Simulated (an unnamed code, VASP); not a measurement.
# One calculation of InSbH2, two programs

File INCAR:

```
SYSTEM = InSbH2
PREC     = Accurate       ! precision mode
ENCUT    = 400            ! plane-wave cutoff, eV
EDIFF    = 1E-6           ! SCF threshold, eV
ISMEAR   = 0              ! smearing method
SIGMA    = 0.05           ! smearing width, eV
LREAL    = .FALSE.        ! projectors in reciprocal space
LASPH    = .TRUE.         ! aspherical terms in the spheres
NELM     = 120            ! most SCF steps
ALGO     = Normal         ! electronic algorithm
ISIF     = 2              ! what is computed and relaxed
LWAVE    = .FALSE.        ! write WAVECAR
LCHARG   = .FALSE.        ! write CHGCAR
LDIPOL   = .TRUE.       
IDIPOL   = 3            
DIPOL    = 0.5 0.5 0.282
GGA      = PE             ! functional
IVDW     = 12             ! dispersion correction
NBANDS   = 18             ! bands
GGA_COMPAT= .FALSE.      
NELMDL   = -8
```

File KPOINTS:

```
Automatic mesh
0
G
  6 6 1
  0 0 0
```

The input POSCAR:

```
InSbH2
1.0
    4.6453219063      0.0000000000      0.0000000000
   -2.3226609532      4.0229667796      0.0000000000
    0.0000000000      0.0000000000     18.7745581424
In Sb H
1 1 2
Direct
    0.3333333333      0.6666666667      0.2543100139
    0.6666666667      0.3333333333      0.2130542817
    0.0932147891      0.5466075972      0.3294116482
   -0.0932147891      0.4533924028      0.3294116482
```

Input for the unnamed code:

```yaml
crystal:
  lattice:
    - [4.6453219063, 0.0, 0.0]
    - [-2.3226609532, 4.0229667796, 0.0]
    - [0.0, 0.0, 18.7745581424]
  atoms:
    - { symbol: In, position: [0.3333333333, 0.6666666667, 0.2543100139] }
    - { symbol: Sb, position: [0.6666666667, 0.3333333333, 0.2130542817] }
    - { symbol: H, position: [0.0932147891, 0.5466075972, 0.3294116482] }
    - { symbol: H, position: [-0.0932147891, 0.4533924028, 0.3294116482] }
basis:
  ecutwfc: 420
kpoints:
  mp_grid: { grid: [6, 6, 1] }
hamiltonian:
  xc: pbe
  pseudopotentials: { kind: paw, paw: { folder: soft_1 } }
  dispersion: d3bj
scf:
  occupations: { method: gaussian, width: 0.05 }
output:
  forces: true
  eigenvalues: true
efield:
  axis: 3
  dipole_correction: true
  ramp_width: 0.04
```

Alike in both runs: task single point; functional PBE; dispersion D3(BJ); k mesh 6 × 6 × 1; occupations gaussian, width 0.05 eV; no spin polarisation.

```csv
,VASP,unnamed code
version,VASP 6.6.1,unnamed code
potentials or method,"VASP PAW PBE potentials, release 64 (In_d, Sb, H), cutoff 400 eV","scalar-relativistic, plane waves, PAW"
valence electrons in the cell,20,30
```

|  | VASP | unnamed code | unnamed code less VASP |
| --- | --- | --- | --- |
| gap on the k mesh at the Fermi level (eV) | 0.16 | 0.17 | +0.010 |
| least direct gap on the mesh (eV) | 0.29 | 0.27 | -0.013 |
| rms of the force components (eV/Å) | 1.453 | 1.446 | -0.0064 |

Atom by atom the forces differ by 0.012 eV/Å (rms over components). VASP's potentials hold 20 valence electrons a cell and the unnamed code's 30, so a difference there can come from the potentials and not from the codes. The unnamed code's warnings: structure snapped to symmetry.

Neither program's run includes spin-orbit coupling.

How long it took:

- unnamed code: 6.2 s of wall time on 1 thread of an Intel Xeon Platinum 8488C (Sapphire Rapids), started by `dft run input.yaml --threads 1 --pin off --max-ram 3072MiB --backend cpu --events-out ev --progress --plain --runs-dir out`.

Each run was timed once on a host shared with other jobs, which can slow it. A run may also have computed things that aren't shown. The unnamed code was a development build.
